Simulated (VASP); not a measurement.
Wanted: the native input for a VASP 6.6.1 run.

```yaml
Task: single point
Functional: PBEsol
Potentials_or_basis: VASP PAW PBE potentials, release 64 (O, H, Na_pv, Cl)
Cutoff: 520 eV
k_mesh: 1 × 1 × 1
Occupations: fermi-dirac, width 0.05 eV
Spin: no spin polarisation
Dipole_correction: no
Further_INCAR_settings: ALGO = Normal; EDIFF = 1e-06; NBANDS = 47
```

The structure of NaH12ClO6 lies in POSCAR:

```
NaH12ClO6
1.0
    6.6282230000      0.0000000000      0.0000000000
    0.0000000000      6.6282230000      0.0000000000
    0.0000000000      0.0000000000      6.6282230000
O H Na Cl
6 12 1 1
Direct
    0.0112096410      0.5964645426      0.7142185771
    0.4902520630      1.0890400036      0.7867568728
    0.2330941491      0.7168286281      0.3000804288
    0.4929677230      0.4440405822      0.8876738154
    0.7976798608      0.1748432423      0.3577882036
    0.1567539294      0.3343279187      0.4517500392
    0.0695510697      0.7166023231      0.6798503913
   -0.1124283235      0.5921949216      0.8143057347
    0.3691638015      1.0134390469      0.7368943380
    0.5630015767      0.9519444352      0.8102624188
    0.1333690795      0.6908789882      0.4031095514
    0.1558185354      0.7763015819      0.1777399463
    0.6194118695      0.4692660461      0.8151506067
    0.5096992060      0.3019059558      0.8392596326
    0.8588123846      0.0858902907      0.1833221363
    0.7731333119      0.0224947169      0.4183021603
    0.0658396677      0.3898179044      0.5630015767
    0.0585224728      0.3314463017      0.3402269356
    0.4388204802      0.4599573672      0.3639587865
    0.8798738365     -0.0299778689     -0.0344436209
```

One way to write it, as run:

INCAR

```
ALGO = Normal ; EDIFF = 1E-6
ENCUT = 520 ; GGA = PS
GGA_COMPAT = F ; ISIF = 2
ISMEAR = -1 ; LASPH = T
LCHARG = T ; LELF = T
LREAL = F ; LVHAR = T
LWAVE = F ; NBANDS = 47
NELM = 120 ; PREC = Accurate
SIGMA = 0.05
```

KPOINTS

```
k-points
0
Gamma
  1 1 1
```

Potentials or basis: VASP PAW PBE potentials, release 64 (O, H, Na_pv, Cl).

Command:

```console
$ cat potpaw_PBE.64/O/POTCAR potpaw_PBE.64/H/POTCAR potpaw_PBE.64/Na_pv/POTCAR potpaw_PBE.64/Cl/POTCAR > POTCAR
$ mpirun -np 1 vasp_gam > vasp.out
```

It gave:

* Pressure: -1.7 GPa
* Largest force: 6.199 eV/Å

Caveat: the k points lie up to 0.95 Å⁻¹ apart, too coarse for converged energies, forces and pressures; the PAW data sets were made with another functional, which shifts forces and pressure a little.

Run time: 32 s on 1 thread of Intel(R) Xeon(R) Processor (Emerald Rapids), with other jobs on the host, peak memory 0.33 GiB.
